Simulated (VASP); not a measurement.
Set up this calculation in VASP 6.6.1, as the native input.

```
Task                   : single point
Functional             : BLYP
Potentials or basis    : VASP PAW PBE potentials, release 64 (H)
Cutoff                 : 520 eV
k mesh                 : 1 × 1 × 1
Occupations            : fermi-dirac, width 0.01 eV
Spin                   : no spin polarisation
Dipole correction      : no
Further INCAR settings : ALGO = Normal; EDIFF = 1e-07; NBANDS = 8
```

The structure of H2 lies in POSCAR:

```
H
1.0
   12.0000000000      0.0000000000      0.0000000000
    0.0000000000     12.3000000000      0.0000000000
    0.0000000000      0.0000000000     12.6000000000
H
2
Direct
    0.5000000000      0.5000000000      0.4704098782
    0.5000000000      0.5000000000      0.5295901218
```

The input as run:

INCAR

```
SYSTEM = H
PREC = Accurate ; ENCUT = 520
EDIFF = 1E-7 ; ISMEAR = -1
SIGMA = 0.01 ; LREAL = .FALSE.
LASPH = .TRUE. ; NELM = 100
ALGO = Normal ; ISIF = 2
LWAVE = .FALSE. ; LCHARG = .TRUE.
GGA = B5 ; ALDAX = 1.0
AGGAX = 1.0 ; AGGAC = 1.0
ALDAC = 0.0 ; LELF = .TRUE.
LVHAR = .TRUE. ; NBANDS = 8
```

KPOINTS

```
regular mesh
0
G
  1 1 1
  0 0 0
```

Potentials or basis: VASP PAW PBE potentials, release 64 (H).

Run with:

```console
$ cat potpaw_PBE.64/H/POTCAR > POTCAR
$ mpirun -np 1 vasp_gam > vasp.out
```

It gave:

* Largest force: 0.010 eV/Å
* Gap between the frontier levels: 10.28 eV

Caveat: the PAW data sets were made with another functional, which shifts forces and pressure a little.

Wall time 9.9 min on 1 thread of Intel Xeon 6975P-C, on a shared host, peak memory 1.3 GiB.
